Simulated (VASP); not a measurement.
# SnSe2 (R-3m) in VASP: notebook

Aim: see how the results for SnSe2 move with the level of theory and the settings. Levels: r2SCAN, PBE. Tasks: single point.

Program: VASP 6.6.1. These are calculated values, not measurements. Logs are shortened: lines on timing, memory, paths and dates and some standing lists are left out, and cuts for length are marked.

### Step 1. The cell of the first run

It takes space group R-3m (No. 166, trigonal). Conventional cell: a = 3.825 Å, b = 3.825 Å, c = 19.005 Å, α = 90.00°, β = 90.00°, γ = 120.00°. Within 3.6 Å of Sn (site symmetry -3m) lie 6 Se at 2.71 Å. Se (site symmetry 3m) has 3 Sn at 2.71 Å within 3.6 Å.

### Step 2. Single point, r2SCAN

File POSCAR:

```
SnSe2
1.0
    1.9122916090      1.1040620752      6.3350940106
   -1.9122916090      1.1040620752      6.3350940106
    0.0000000000     -2.2081241505      6.3350940106
Sn Se
1 2
Direct
    0.0000000000      0.0000000000      0.0000000000
    0.2505568934      0.2505568934      0.2505568934
    0.7494431066      0.7494431066      0.7494431066
```

File INCAR.step1:

```
  PREC = Accurate
  ENCUT = 550
  ISMEAR = 0
  SIGMA = 0.01
  LREAL = F
  LASPH = T
  NELM = 120
  NBANDS = 20
  GGA = PE
  ALGO = Normal
  EDIFF = 1E-5
  LWAVE = T
  LCHARG = F
  GGA_COMPAT = F
```

File INCAR.step2:

```
  PREC = Accurate
  ENCUT = 550
  EDIFF = 1E-6
  ISMEAR = 0
  SIGMA = 0.01
  LREAL = F
  LASPH = T
  NELM = 120
  ALGO = Normal
  ISIF = 2
  LWAVE = F
  LCHARG = F
  METAGGA = R2SCAN
  LMIXTAU = T
  NBANDS = 20
  ISTART = 1
  GGA_COMPAT = F
```

File KPOINTS:

```
Automatic mesh
0
Gamma
  4 4 4
```

Potentials or basis: VASP PAW PBE potentials, release 64 (Sn_d, Se).

Launch:

```bash
cat potpaw_PBE.64/Sn_d/POTCAR potpaw_PBE.64/Se/POTCAR > POTCAR
cp INCAR.step1 INCAR
mpirun -np 1 vasp_std > vasp.out
cp INCAR.step2 INCAR
mpirun -np 1 vasp_std > vasp.out
```

OUTCAR:

```text
PREC = Accurate
   ENCUT = 550
   EDIFF = 1E-6
   ISMEAR = 0
   LREAL = F
   LASPH = T
   NELM = 120
   ISIF = 2
   METAGGA = R2SCAN
   ISTART = 1

 ion  position               nearest neighbor table
   1  0.000  0.000  0.000-   3 2.71   3 2.71   2 2.71   2 2.71   3 2.71   2 2.71
   2  0.251  0.251  0.251-   1 2.71   1 2.71   1 2.71
   3  0.749  0.749  0.749-   1 2.71   1 2.71   1 2.71

  LATTYP: Found a trigonal (rhomboedric) cell.
 ALAT       =     6.7088917406
 COS(alpha) =     0.8375062480

  Lattice vectors:

 A1 = (   1.9122916090,   1.1040620752,   6.3350940106)
 A2 = (  -1.9122916090,   1.1040620752,   6.3350940106)
 A3 = (   0.0000000000,  -2.2081241505,   6.3350940106)

Analysis of symmetry for initial positions (statically):
=====================================================================
 Subroutine PRICEL returns:
 Original cell was already a primitive cell.

 Routine SETGRP: Setting up the symmetry group for a
 trigonal (rhombohedral) supercell.

 Subroutine GETGRP returns: Found 12 space group operations
 (whereof 12 operations were pure point group operations)
 out of a pool of 12 trial point group operations.

The static configuration has the point symmetry D_3d.

Analysis of symmetry for dynamics (positions and initial velocities):
=====================================================================
 Subroutine PRICEL returns:
 Original cell was already a primitive cell.

 Routine SETGRP: Setting up the symmetry group for a
 trigonal (rhombohedral) supercell.

 Subroutine GETGRP returns: Found 12 space group operations
 (whereof 12 operations were pure point group operations)
 out of a pool of 12 trial point group operations.

The dynamic configuration has the point symmetry D_3d.

 Subroutine INISYM returns: Found 12 space group operations
 (whereof 12 operations are pure point group operations),
 and found     1 'primitive' translations

----------------------------------------------------------------------------------------

                                     Primitive cell

  volume of cell :      80.2513

  direct lattice vectors                    reciprocal lattice vectors
     1.912291609  1.104062075  6.335094011     0.261466399  0.150957696  0.052616951
    -1.912291609  1.104062075  6.335094011    -0.261466399  0.150957696  0.052616951
     0.000000000 -2.208124151  6.335094011     0.000000000 -0.301915391  0.052616951

  length of vectors
     6.708891741  6.708891741  6.708891741     0.306466062  0.306466062  0.306466062

  position of ions in fractional coordinates (direct lattice)
     0.000000000  0.000000000  0.000000000
     0.250556893  0.250556893  0.250556893
     0.749443107  0.749443107  0.749443107

  ion indices of the primitive-cell ions
   primitive index   ion index
                 1           1
                 2           2
                 3           3

----------------------------------------------------------------------------------------

 KPOINTS: Automatic mesh

Automatic generation of k-mesh.
 Grid dimensions read from file:
 generate k-points for:    4    4    4

 Generating k-lattice:

  Cartesian coordinates                     Fractional coordinates (reciprocal lattice)
     0.065366600  0.037739424  0.013154238     0.250000000 -0.000000000  0.000000000
    -0.065366600  0.037739424  0.013154238    -0.000000000  0.250000000  0.000000000
     0.000000000 -0.075478848  0.013154238    -0.000000000 -0.000000000  0.250000000

  Length of vectors
     0.076616515  0.076616515  0.076616515

  Shift w.r.t. Gamma in fractional coordinates (k-lattice)
     0.000000000  0.000000000  0.000000000

 Subroutine IBZKPT returns following result:
 ===========================================

 Found     13 irreducible k-points:

 Following reciprocal coordinates:
            Coordinates               Weight
  0.000000  0.000000  0.000000      1.000000
  0.250000  0.000000  0.000000      6.000000
  0.500000  0.000000  0.000000      3.000000
  0.250000  0.250000  0.000000      6.000000
  0.500000  0.250000  0.000000     12.000000
 -0.250000  0.250000  0.000000      6.000000
  0.500000  0.500000  0.000000      3.000000
  0.250000  0.250000  0.250000      2.000000
  0.500000  0.250000  0.250000      6.000000
 -0.250000  0.250000  0.250000      6.000000
  0.500000  0.500000  0.250000      6.000000
 -0.250000  0.500000  0.250000      6.000000
  0.500000  0.500000  0.500000      1.000000
   k-points           NKPTS =     13   k-points in BZ     NKDIM =     13   number of bands    NBANDS=     20
   number of dos      NEDOS =    301   number of ions     NIONS =      3
   total plane-waves  NPLWV = 157464
   dimension x,y,z NGX =    54 NGY =   54 NGZ =   54
   dimension x,y,z NGXF=   108 NGYF=  108 NGZF=  108
   ions per type =               1   2
   NGX,Y,Z   is equivalent  to a cutoff of  13.38, 13.38, 13.38 a.u.
   NGXF,Y,Z  is equivalent  to a cutoff of  26.76, 26.76, 26.76 a.u.
 SYSTEM =  unknown system
   PREC   = accura    normal or accurate (medium, high low for compatibility)
   ISTART =      1    job   : 0-new  1-cont  2-samecut
   ICHARG =      0    charge: 1-file 2-atom 10-const
   ISPIN  =      1    spin polarized calculation?
   LNONCOLLINEAR =      F non collinear calculations
   LSORBIT =      F    spin-orbit coupling
   LASPH  =      T    aspherical Exc in radial PAW
   ENCUT  =  550.0 eV  40.42 Ry    6.36 a.u.  12.83 12.83 12.83*2*pi/ulx,y,z
   NELM   =    120;   NELMIN=  2; NELMDL=  0     # of ELM steps
   EDIFF  = 0.1E-05   stopping-criterion for ELM
   LREAL  =      F    real-space projection
   EDIFFG = 0.1E-04   stopping-criterion for IOM
   NSW    =      0    number of steps for IOM
   IBRION =     -1    ionic relax: 0-MD 1-quasi-New 2-CG
   NFREE  =      0    steps in history (QN), initial steepest desc. (CG)
   ISIF   =      2    stress and relaxation
   ISYM   =      2    0-nonsym 1-usesym 2-fastsym
   POTIM  = 0.5000    time-step for ionic-motion
   TEBEG  =    0.0;   TEEND  =   0.0 temperature during run
   PSTRESS=    0.0 pullay stress
   NELECT =      26.0000    total number of electrons
   NUPDOWN=      -1.0000    fix difference up-down
   EMIN   =  10.00;   EMAX   =-10.00  energy-range for DOS
   EFERMI =   0.00;   METHOD = LEGACY
   ISMEAR =     0;   SIGMA  =   0.01  broadening in eV -4-tet -1-fermi 0-gaus
   EFERMI_NEDOS =   21; number of points for ismear=-14 and -15
   IALGO  =     38    algorithm
   IMIX   =      4    mixing-type and parameters
     AMIX     =   0.40;   BMIX     =  1.00
     AMIX_MAG =   1.60;   BMIX_MAG =  1.00
  volume/ion in A,a.u.               =      26.75       180.52
  Fermi-wavevector in a.u.,A,eV,Ry     =   1.124386  2.124781 17.201072  1.264243
  Thomas-Fermi vector in A             =   2.261057
   LORBIT       =      0    0 simple, 1 ext, 2 COOP (PROOUT), +10 PAW based schemes
   METAGGA = R2SCAN    functional components
   LHFCALC =     F    Hartree Fock is set to
   AEXX    =    0.0000 exact exchange contribution
   IVDW    =     0    specifies the selected vdW correction
   LEPSILON=     F    determine dielectric tensor
   LRPA    =     F    only Hartree local field effects (RPA)
 non-spin polarized calculation
 Gauss-broadening in eV      SIGMA  =   0.01
  energy-cutoff  :      550.00
  volume of cell :       80.25
 maximum number of plane-waves:      2389
 NGX is ok and might be reduce to    54
   NGX = 25   NGY = 25   NGZ = 25

 number of electron      25.9999999 magnetization

 Free energy of the ion-electron system (eV)
  ---------------------------------------------------
  ext. energy  EPLUGINS =         0.00000000
  ---------------------------------------------------
  free energy    TOTEN  =       -54.52262017 eV

  energy without entropy =      -54.52262017  energy(sigma->0) =      -54.52262017

 E-fermi :   3.4307     XC(G=0):  -9.7981

 val. band max:        3.3856435475   @ k =   0.5000   0.5000   0.2500
 cond. band min:       4.0725733528   @ k =   0.5000   0.5000   0.0000
 fundamental gap:      0.6869298053
 Fermi energy:         3.4306729074

 k-point     1 :       0.0000    0.0000    0.0000
  band No.  band energies     occupation
      1     -18.4259      2.00000
      2     -18.4259      2.00000
      3     -18.3754      2.00000
      4     -18.3646      2.00000
      5     -18.3646      2.00000
      6     -10.7617      2.00000
[... 12 lines left out ...]
     19      12.5946      0.00000
     20      12.5946      0.00000

 k-point     2 :       0.2500    0.0000    0.0000
  band No.  band energies     occupation
      1     -18.4552      2.00000
      2     -18.4128      2.00000
      3     -18.3761      2.00000
      4     -18.3576      2.00000
      5     -18.3562      2.00000
      6     -10.1491      2.00000
[... 12 lines left out ...]
     19      12.5116      0.00000
     20      13.7486      0.00000

 k-point     3 :       0.5000    0.0000    0.0000
  band No.  band energies     occupation
      1     -18.4868      2.00000
      2     -18.4075      2.00000
      3     -18.3851      2.00000
      4     -18.3401      2.00000
      5     -18.3398      2.00000
      6      -9.0494      2.00000
[... 12 lines left out ...]
     19      13.1111      0.00000
     20      14.2341      0.00000

 k-point     4 :       0.2500    0.2500    0.0000
  band No.  band energies     occupation
      1     -18.4552      2.00000
      2     -18.4128      2.00000
      3     -18.3761      2.00000
      4     -18.3576      2.00000
      5     -18.3562      2.00000
      6     -10.1316      2.00000
[... 12 lines left out ...]
     19      12.8928      0.00000
     20      13.6410      0.00000

 k-point     5 :       0.5000    0.2500    0.0000
  band No.  band energies     occupation
      1     -18.4649      2.00000
      2     -18.4266      2.00000
      3     -18.3708      2.00000
      4     -18.3577      2.00000
      5     -18.3400      2.00000
      6      -9.1722      2.00000
[... 12 lines left out ...]
     19      11.7673      0.00000
     20      13.4035      0.00000

 k-point     6 :      -0.2500    0.2500    0.0000
  band No.  band energies     occupation
      1     -18.4648      2.00000
      2     -18.4267      2.00000
      3     -18.3708      2.00000
      4     -18.3577      2.00000
      5     -18.3401      2.00000
      6      -9.2156      2.00000
[... 12 lines left out ...]
     19      12.0577      0.00000
     20      12.4690      0.00000

 k-point     7 :       0.5000    0.5000    0.0000
  band No.  band energies     occupation
      1     -18.4868      2.00000
      2     -18.4075      2.00000
      3     -18.3851      2.00000
      4     -18.3401      2.00000
      5     -18.3398      2.00000
      6      -9.1232      2.00000
[... 12 lines left out ...]
     19      13.5193      0.00000
     20      16.5485      0.00000

 k-point     8 :       0.2500    0.2500    0.2500
  band No.  band energies     occupation
      1     -18.4259      2.00000
      2     -18.4259      2.00000
      3     -18.3753      2.00000
      4     -18.3646      2.00000
      5     -18.3646      2.00000
      6     -10.6919      2.00000
[... 12 lines left out ...]
     19      12.7638      0.00000
     20      12.7638      0.00000

 k-point     9 :       0.5000    0.2500    0.2500
  band No.  band energies     occupation
      1     -18.4553      2.00000
      2     -18.4128      2.00000
      3     -18.3762      2.00000
      4     -18.3576      2.00000
      5     -18.3562      2.00000
      6     -10.0530      2.00000
[... 12 lines left out ...]
     19      12.1161      0.00000
     20      12.8140      0.00000

 k-point    10 :      -0.2500    0.2500    0.2500
  band No.  band energies     occupation
      1     -18.4868      2.00000
      2     -18.4075      2.00000
      3     -18.3851      2.00000
      4     -18.3401      2.00000
      5     -18.3398      2.00000
      6      -9.0906      2.00000
[... 12 lines left out ...]
     19      13.9720      0.00000
     20      15.3072      0.00000

 k-point    11 :       0.5000    0.5000    0.2500
  band No.  band energies     occupation
      1     -18.4553      2.00000
      2     -18.4128      2.00000
      3     -18.3761      2.00000
      4     -18.3576      2.00000
      5     -18.3562      2.00000
      6     -10.0308      2.00000
[... 12 lines left out ...]
     19      12.3840      0.00000
     20      12.9264      0.00000

 k-point    12 :      -0.2500    0.5000    0.2500
  band No.  band energies     occupation
      1     -18.4649      2.00000
      2     -18.4266      2.00000
      3     -18.3708      2.00000
      4     -18.3577      2.00000
      5     -18.3400      2.00000
      6      -9.1205      2.00000
[... 12 lines left out ...]
     19      11.5752      0.00000
     20      14.4851      0.00000

 k-point    13 :       0.5000    0.5000    0.5000
  band No.  band energies     occupation
      1     -18.4259      2.00000
      2     -18.4259      2.00000
      3     -18.3753      2.00000
      4     -18.3646      2.00000
      5     -18.3646      2.00000
      6     -10.6090      2.00000
[... 12 lines left out ...]
     19      12.9142      0.00000
     20      12.9378      0.00000

------------------------ aborting loop because EDIFF is reached ----------------------------------------

  FORCE on cell =-STRESS in cart. coord.  units (eV):
  Direction    XX          YY          ZZ          XY          YZ          ZX
  --------------------------------------------------------------------------------------
  -------------------------------------------------------------------------------------
  Total        0.8312350      0.8312350      0.2953835      0.0000000     -0.0000000      0.0000000
  in kB       16.5951988     16.5951988      5.8971859      0.0000000     -0.0000000      0.0000000
  external PRESSURE =      13.0291945 kB  Pullay stress =       0.0000000 kB

 VOLUME and BASIS-vectors are now :
 -----------------------------------------------------------------------------
  energy-cutoff  :      550.00
  volume of cell :       80.25
      direct lattice vectors                 reciprocal lattice vectors
     1.912291609  1.104062075  6.335094011     0.261466399  0.150957696  0.052616951
    -1.912291609  1.104062075  6.335094011    -0.261466399  0.150957696  0.052616951
     0.000000000 -2.208124151  6.335094011     0.000000000 -0.301915391  0.052616951

 POSITION                                       TOTAL-FORCE (eV/Angst)
 -----------------------------------------------------------------------------------
      0.00000      0.00000      0.00000         0.000000     -0.000000      0.000000
      0.00000     -0.00000      4.76190         0.000000     -0.000000      0.054859
      0.00000     -0.00000     14.24338         0.000000      0.000000     -0.054859
 -----------------------------------------------------------------------------------
    total drift:                                0.000000      0.000000      0.000000

  FREE ENERGIE OF THE ION-ELECTRON SYSTEM (eV)
  ---------------------------------------------------
  free  energy   TOTEN  =       -54.5226201706 eV

  energy  without entropy=      -54.5226201706  energy(sigma->0) =      -54.52262017
```

It took 3 min on 1 thread of Intel Xeon 6975P-C (Granite Rapids), shared host; peak memory 0.42 GiB.

Results:

```yaml
Free_energy: -54.5226 eV
Pressure: 1.3 GPa
Largest_force: 0.055 eV/Å
Band_gap_on_the_k_mesh: 0.69 eV, indirect (least direct gap 0.82 eV)
```

Forces in eV/Å, atoms in the order of the input:
```
Sn   0.000  0.000  0.000
Se   0.000  0.000  0.055
Se   0.000  0.000 -0.055
```

Caveat: the k points lie up to 0.48 Å⁻¹ apart; the PAW data sets were made with another functional, which shifts forces and pressure a little; spin-orbit coupling is left out, which moves the levels of the heavy elements. A k mesh can miss the band edges.

(Part 1 of 2 ends here.)
